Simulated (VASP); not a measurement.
# TmSb2Cl2 (P-3m1) in VASP: a series of runs

Runs on TmSb2Cl2. Level: PBE. Tasks: single point, relaxation of cell and atoms.

All numbers are computed with VASP 6.6.1; they aren't measurements. Logs are shortened: lines on timing, memory, paths and dates and some standing lists are left out, and cuts for length are marked.

## (1) The cell of the first run

Symmetry: P-3m1, No. 164, trigonal system. The conventional cell has a = 4.247 Å, b = 4.247 Å, c = 10.204 Å, α = 90.00°, β = 90.00°, γ = 120.00°. Tm (site symmetry -3m) has 6 Sb at 3.00 Å within 4.0 Å. Within 4.0 Å of Sb (site symmetry 3m) lie 3 Tm at 3.00 Å and 3 Cl at 3.07 Å. Within 4.0 Å of Cl (site symmetry 3m) lie 3 Sb at 3.07 Å and 3 Cl at 3.92 Å.

The cell was generated, and may not be a known phase.

## (2) Single point, PBE

INCAR

```
PREC = Accurate ; ENCUT = 500
EDIFF = 1E-6 ; ISMEAR = 0
SIGMA = 0.1 ; LREAL = False
LASPH = True ; NELM = 200
ALGO = Normal ; ISIF = 2
LWAVE = False ; LCHARG = False
GGA = PE ; NBANDS = 24
GGA_COMPAT = False ; LMAXMIX = 6
```

KPOINTS

```
Automatic mesh
0
Gamma
  6 6 2
```

POSCAR

```
TmSb2Cl2
1.0
    4.2465728604      0.0000000030      0.0000000000
   -2.1232864328      3.6776399746      0.0000000000
    0.0000000000      0.0000000000     10.2039721973
Tm Sb Cl
1 2 2
Direct
    0.0000000000      0.0000000000      0.5000000000
    0.6666666667      0.3333333333      0.6698305926
    0.3333333333      0.6666666667      0.3301694074
    0.6666666667      0.3333333333      0.1498310479
    0.3333333333      0.6666666667      0.8501689521
```

Potentials or basis: VASP PAW PBE potentials, release 64 (Tm_3, Sb, Cl), 4f in core.

Command:

```
$ cat potpaw_PBE.64/Tm_3/POTCAR potpaw_PBE.64/Sb/POTCAR potpaw_PBE.64/Cl/POTCAR > POTCAR
$ mpirun -np 1 vasp_std > vasp.out
```

OUTCAR:

```text
PREC = Accurate
   ENCUT = 500
   EDIFF = 1E-6
   ISMEAR = 0
   LREAL = False
   LASPH = True
   NELM = 200
   ISIF = 2
   GGA = PE

 ion  position               nearest neighbor table
   1  0.000  0.000  0.500-   2 3.00   3 3.00   3 3.00   2 3.00   2 3.00   3 3.00
   2  0.667  0.333  0.670-   1 3.00   1 3.00   1 3.00   5 3.07   5 3.07   5 3.07
   3  0.333  0.667  0.330-   1 3.00   1 3.00   1 3.00   4 3.07   4 3.07   4 3.07
   4  0.667  0.333  0.150-   3 3.07   3 3.07   3 3.07
   5  0.333  0.667  0.850-   2 3.07   2 3.07   2 3.07

  LATTYP: Found a hexagonal cell.
 ALAT       =     4.2465728604
 C/A-ratio  =     2.4028722767

  Lattice vectors:

 A1 = (   4.2465728604,   0.0000000030,   0.0000000000)
 A2 = (  -2.1232864328,   3.6776399746,   0.0000000000)
 A3 = (   0.0000000000,   0.0000000000,  10.2039721973)

Analysis of symmetry for initial positions (statically):
=====================================================================
 Subroutine PRICEL returns:
 Original cell was already a primitive cell.

 Routine SETGRP: Setting up the symmetry group for a
 hexagonal supercell.

 Subroutine GETGRP returns: Found 12 space group operations
 (whereof 12 operations were pure point group operations)
 out of a pool of 24 trial point group operations.

The static configuration has the point symmetry D_3d.

Analysis of symmetry for dynamics (positions and initial velocities):
=====================================================================
 Subroutine PRICEL returns:
 Original cell was already a primitive cell.

 Routine SETGRP: Setting up the symmetry group for a
 hexagonal supercell.

 Subroutine GETGRP returns: Found 12 space group operations
 (whereof 12 operations were pure point group operations)
 out of a pool of 24 trial point group operations.

The dynamic configuration has the point symmetry D_3d.

 Subroutine INISYM returns: Found 12 space group operations
 (whereof 12 operations are pure point group operations),
 and found     1 'primitive' translations

----------------------------------------------------------------------------------------

                                     Primitive cell

  volume of cell :     159.3592

  direct lattice vectors                    reciprocal lattice vectors
     4.246572860  0.000000003  0.000000000     0.235484009  0.135956756  0.000000000
    -2.123286433  3.677639975  0.000000000    -0.000000000  0.271913512  0.000000000
     0.000000000  0.000000000 10.203972197     0.000000000  0.000000000  0.098001051

  length of vectors
     4.246572860  4.246572860 10.203972197     0.271913512  0.271913512  0.098001051

  position of ions in fractional coordinates (direct lattice)
     0.000000000  0.000000000  0.500000000
     0.666666667  0.333333333  0.669830593
     0.333333333  0.666666667  0.330169407
     0.666666667  0.333333333  0.149831048
     0.333333333  0.666666667  0.850168952

  ion indices of the primitive-cell ions
   primitive index   ion index
                 1           1
                 2           2
                 3           3
                 4           4
                 5           5

----------------------------------------------------------------------------------------

 KPOINTS: Automatic mesh

Automatic generation of k-mesh.
 Grid dimensions read from file:
 generate k-points for:    6    6    2

 Generating k-lattice:

  Cartesian coordinates                     Fractional coordinates (reciprocal lattice)
     0.039247335  0.022659459  0.000000000     0.166666667 -0.000000000  0.000000000
    -0.000000000  0.045318919  0.000000000     0.000000000  0.166666667  0.000000000
     0.000000000  0.000000000  0.049000526     0.000000000  0.000000000  0.500000000

  Length of vectors
     0.045318919  0.045318919  0.049000526

  Shift w.r.t. Gamma in fractional coordinates (k-lattice)
     0.000000000  0.000000000  0.000000000

 Subroutine IBZKPT returns following result:
 ===========================================

 Found     14 irreducible k-points:

 Following reciprocal coordinates:
            Coordinates               Weight
  0.000000  0.000000  0.000000      1.000000
  0.166667 -0.000000  0.000000      6.000000
  0.333333  0.000000  0.000000      6.000000
  0.500000  0.000000  0.000000      3.000000
  0.166667  0.166667  0.000000      6.000000
  0.333333  0.166667  0.000000     12.000000
  0.333333  0.333333  0.000000      2.000000
  0.000000  0.000000  0.500000      1.000000
  0.166667 -0.000000  0.500000      6.000000
  0.333333  0.000000  0.500000      6.000000
  0.500000  0.000000  0.500000      3.000000
  0.166667  0.166667  0.500000      6.000000
  0.333333  0.166667  0.500000     12.000000
  0.333333  0.333333  0.500000      2.000000
   k-points           NKPTS =     14   k-points in BZ     NKDIM =     14   number of bands    NBANDS=     24
   number of dos      NEDOS =    301   number of ions     NIONS =      5
   total plane-waves  NPLWV =  81920
   dimension x,y,z NGX =    32 NGY =   32 NGZ =   80
   dimension x,y,z NGXF=    64 NGYF=   64 NGZF=  160
   ions per type =               1   2   2
   NGX,Y,Z   is equivalent  to a cutoff of  12.53, 12.53, 13.03 a.u.
   NGXF,Y,Z  is equivalent  to a cutoff of  25.05, 25.05, 26.07 a.u.
 SYSTEM =  unknown system
   PREC   = accura    normal or accurate (medium, high low for compatibility)
   ISTART =      0    job   : 0-new  1-cont  2-samecut
   ICHARG =      2    charge: 1-file 2-atom 10-const
   ISPIN  =      1    spin polarized calculation?
   LNONCOLLINEAR =      F non collinear calculations
   LSORBIT =      F    spin-orbit coupling
   LASPH  =      T    aspherical Exc in radial PAW
   ENCUT  =  500.0 eV  36.75 Ry    6.06 a.u.   7.74  7.74 18.60*2*pi/ulx,y,z
   NELM   =    200;   NELMIN=  2; NELMDL= -5     # of ELM steps
   EDIFF  = 0.1E-05   stopping-criterion for ELM
   LREAL  =      F    real-space projection
   EDIFFG = 0.1E-04   stopping-criterion for IOM
   NSW    =      0    number of steps for IOM
   IBRION =     -1    ionic relax: 0-MD 1-quasi-New 2-CG
   NFREE  =      0    steps in history (QN), initial steepest desc. (CG)
   ISIF   =      2    stress and relaxation
   ISYM   =      2    0-nonsym 1-usesym 2-fastsym
   POTIM  = 0.5000    time-step for ionic-motion
   TEBEG  =    0.0;   TEEND  =   0.0 temperature during run
   PSTRESS=    0.0 pullay stress
   NELECT =      33.0000    total number of electrons
   NUPDOWN=      -1.0000    fix difference up-down
   EMIN   =  10.00;   EMAX   =-10.00  energy-range for DOS
   EFERMI =   0.00;   METHOD = LEGACY
   ISMEAR =     0;   SIGMA  =   0.10  broadening in eV -4-tet -1-fermi 0-gaus
   EFERMI_NEDOS =   21; number of points for ismear=-14 and -15
   IALGO  =     38    algorithm
   IMIX   =      4    mixing-type and parameters
     AMIX     =   0.40;   BMIX     =  1.00
     AMIX_MAG =   1.60;   BMIX_MAG =  1.00
  volume/ion in A,a.u.               =      31.87       215.08
  Fermi-wavevector in a.u.,A,eV,Ry     =   0.968546  1.830287 12.763384  0.938082
  Thomas-Fermi vector in A             =   2.098525
   LORBIT       =      0    0 simple, 1 ext, 2 COOP (PROOUT), +10 PAW based schemes
   GGA     = PE    functional components
   LHFCALC =     F    Hartree Fock is set to
   AEXX    =    0.0000 exact exchange contribution
   IVDW    =     0    specifies the selected vdW correction
   LEPSILON=     F    determine dielectric tensor
   LRPA    =     F    only Hartree local field effects (RPA)
 non-spin polarized calculation
 Gauss-broadening in eV      SIGMA  =   0.10
  energy-cutoff  :      500.00
  volume of cell :      159.36
 maximum number of plane-waves:      4070
 NGX is ok and might be reduce to    32
   NGX = 15   NGY = 15   NGZ = 37

 number of electron      33.0000002 magnetization

 Free energy of the ion-electron system (eV)
  ---------------------------------------------------
  ext. energy  EPLUGINS =         0.00000000
  ---------------------------------------------------
  free energy    TOTEN  =       -16.71188580 eV

  energy without entropy =      -16.68018098  energy(sigma->0) =      -16.69603339

 E-fermi :   2.5067     XC(G=0):  -8.4924

 val. band max:        2.4936922596   @ k =   0.3333   0.1667   0.0000
 cond. band min:       2.5177200037   @ k =   0.3333   0.0000   0.5000
 fundamental gap:      0.0240277441
 Fermi energy:         2.5066767047

 k-point     1 :       0.0000    0.0000    0.0000
  band No.  band energies     occupation
      1     -22.6058      2.00000
      2     -22.5151      2.00000
      3     -22.5151      2.00000
      4     -11.8453      2.00000
      5     -11.7221      2.00000
      6      -7.1179      2.00000
[... 16 lines left out ...]
     23       7.4292      0.00000
     24       8.0775      0.00000

 k-point     2 :       0.1667   -0.0000    0.0000
  band No.  band energies     occupation
      1     -22.6010      2.00000
      2     -22.5351      2.00000
      3     -22.5195      2.00000
      4     -11.7909      2.00000
      5     -11.6822      2.00000
      6      -6.9103      2.00000
[... 16 lines left out ...]
     23       7.6459      0.00000
     24       8.0089      0.00000

 k-point     3 :       0.3333    0.0000    0.0000
  band No.  band energies     occupation
      1     -22.5921      2.00000
      2     -22.5742      2.00000
      3     -22.5282      2.00000
      4     -11.6748      2.00000
      5     -11.6041      2.00000
      6      -6.4453      2.00000
[... 16 lines left out ...]
     23       8.1688      0.00000
     24       8.3419      0.00000

 k-point     4 :       0.5000    0.0000    0.0000
  band No.  band energies     occupation
      1     -22.5961      2.00000
      2     -22.5851      2.00000
      3     -22.5325      2.00000
      4     -11.6086      2.00000
      5     -11.5701      2.00000
      6      -6.2242      2.00000
[... 16 lines left out ...]
     23       8.1559      0.00000
     24       8.6813      0.00000

 k-point     5 :       0.1667    0.1667    0.0000
  band No.  band energies     occupation
      1     -22.5940      2.00000
      2     -22.5610      2.00000
      3     -22.5298      2.00000
      4     -11.7053      2.00000
      5     -11.6232      2.00000
      6      -6.5652      2.00000
[... 16 lines left out ...]
     23       7.6237      0.00000
     24       8.4034      0.00000

 k-point     6 :       0.3333    0.1667    0.0000
  band No.  band energies     occupation
      1     -22.5882      2.00000
      2     -22.5827      2.00000
      3     -22.5430      2.00000
      4     -11.6100      2.00000
      5     -11.5697      2.00000
      6      -6.1863      2.00000
[... 16 lines left out ...]
     23       8.2212      0.00000
     24       9.0021      0.00000

 k-point     7 :       0.3333    0.3333    0.0000
  band No.  band energies     occupation
      1     -22.5845      2.00000
      2     -22.5696      2.00000
      3     -22.5696      2.00000
      4     -11.5650      2.00000
      5     -11.5650      2.00000
      6      -6.0387      2.00000
[... 16 lines left out ...]
     23       8.7018      0.00000
     24       8.7018      0.00000

 k-point     8 :       0.0000    0.0000    0.5000
  band No.  band energies     occupation
      1     -22.6058      2.00000
      2     -22.5151      2.00000
      3     -22.5151      2.00000
      4     -11.8354      2.00000
      5     -11.7331      2.00000
      6      -7.1041      2.00000
[... 16 lines left out ...]
     23       7.4477      0.00000
     24       8.0404      0.00000

 k-point     9 :       0.1667   -0.0000    0.5000
  band No.  band energies     occupation
      1     -22.6010      2.00000
      2     -22.5351      2.00000
      3     -22.5194      2.00000
      4     -11.7839      2.00000
      5     -11.6899      2.00000
      6      -6.9029      2.00000
[... 16 lines left out ...]
     23       7.5275      0.00000
     24       8.0123      0.00000

 k-point    10 :       0.3333    0.0000    0.5000
  band No.  band energies     occupation
      1     -22.5921      2.00000
      2     -22.5742      2.00000
      3     -22.5282      2.00000
      4     -11.6728      2.00000
      5     -11.6062      2.00000
      6      -6.4495      2.00000
[... 16 lines left out ...]
     23       8.2137      0.00000
     24       8.3327      0.00000

 k-point    11 :       0.5000    0.0000    0.5000
  band No.  band energies     occupation
      1     -22.5961      2.00000
      2     -22.5851      2.00000
      3     -22.5325      2.00000
      4     -11.6091      2.00000
      5     -11.5696      2.00000
      6      -6.2170      2.00000
[... 16 lines left out ...]
     23       8.0472      0.00000
     24       8.6373      0.00000

 k-point    12 :       0.1667    0.1667    0.5000
  band No.  band energies     occupation
      1     -22.5940      2.00000
      2     -22.5611      2.00000
      3     -22.5298      2.00000
      4     -11.7020      2.00000
      5     -11.6266      2.00000
      6      -6.5676      2.00000
[... 16 lines left out ...]
     23       7.8813      0.00000
     24       8.3480      0.00000

 k-point    13 :       0.3333    0.1667    0.5000
  band No.  band energies     occupation
      1     -22.5882      2.00000
      2     -22.5827      2.00000
      3     -22.5430      2.00000
      4     -11.6097      2.00000
      5     -11.5700      2.00000
      6      -6.1883      2.00000
[... 16 lines left out ...]
     23       8.2733      0.00000
     24       8.9568      0.00000

 k-point    14 :       0.3333    0.3333    0.5000
  band No.  band energies     occupation
      1     -22.5845      2.00000
      2     -22.5696      2.00000
      3     -22.5696      2.00000
      4     -11.5650      2.00000
      5     -11.5650      2.00000
      6      -6.0389      2.00000
[... 16 lines left out ...]
     23       8.7103      0.00000
     24       8.7103      0.00000

------------------------ aborting loop because EDIFF is reached ----------------------------------------

  FORCE on cell =-STRESS in cart. coord.  units (eV):
  Direction    XX          YY          ZZ          XY          YZ          ZX
  --------------------------------------------------------------------------------------
  -------------------------------------------------------------------------------------
  Total        0.4744782      0.4744782      0.3017284     -0.0000000      0.0000000     -0.0000000
  in kB        4.7703453      4.7703453      3.0335399     -0.0000000      0.0000000     -0.0000000
  external PRESSURE =       4.1914102 kB  Pullay stress =       0.0000000 kB

 VOLUME and BASIS-vectors are now :
 -----------------------------------------------------------------------------
  energy-cutoff  :      500.00
  volume of cell :      159.36
      direct lattice vectors                 reciprocal lattice vectors
     4.246572860  0.000000003  0.000000000     0.235484009  0.135956756  0.000000000
    -2.123286433  3.677639975  0.000000000    -0.000000000  0.271913512  0.000000000
     0.000000000  0.000000000 10.203972197     0.000000000  0.000000000  0.098001051

 POSITION                                       TOTAL-FORCE (eV/Angst)
 -----------------------------------------------------------------------------------
      0.00000      0.00000      5.10199         0.000000      0.000000      0.000000
      2.12329      1.22588      6.83493        -0.000000      0.000000      0.045924
     -0.00000      2.45176      3.36904         0.000000     -0.000000     -0.045924
      2.12329      1.22588      1.52887        -0.000000      0.000000     -0.021441
     -0.00000      2.45176      8.67510        -0.000000     -0.000000      0.021441
 -----------------------------------------------------------------------------------
    total drift:                                0.000000      0.000000      0.000000

  FREE ENERGIE OF THE ION-ELECTRON SYSTEM (eV)
  ---------------------------------------------------
  free  energy   TOTEN  =       -16.7118857987 eV

  energy  without entropy=      -16.6801809760  energy(sigma->0) =      -16.69603339
```

Wall time 29 s (1 thread of Intel Xeon 6975P-C (Granite Rapids), shared host); peak memory 0.29 GiB.

What came out:

| Quantity | Value |
| --- | --- |
| Free energy | -16.7119 eV |
| Pressure | 0.4 GPa |
| Largest force | 0.046 eV/Å |
| Band gap on the k mesh | zero (an odd number of electrons rules out a gap without spin polarisation) |

Forces in eV/Å, atoms in the order of the input:
```
Tm   0.000  0.000  0.000
Sb   0.000  0.000  0.046
Sb   0.000  0.000 -0.046
Cl   0.000  0.000 -0.021
Cl   0.000  0.000  0.021
```

Caveat: spin-orbit coupling is left out, which moves the levels of the heavy elements; this functional lacks dispersion, which binds layers or chains, so the pressure and a relaxed spacing across them are unreliable; the 4f electrons are frozen in the core, so they carry no moment and show no levels; an odd number of electrons without spin polarisation forces a metal; a magnetic or distorted state may lie lower; the run has no spin polarisation.

(Continued in part 2 of 3.)

The gap in the log of VASP goes by the Fermi energy; the results here count the filled bands.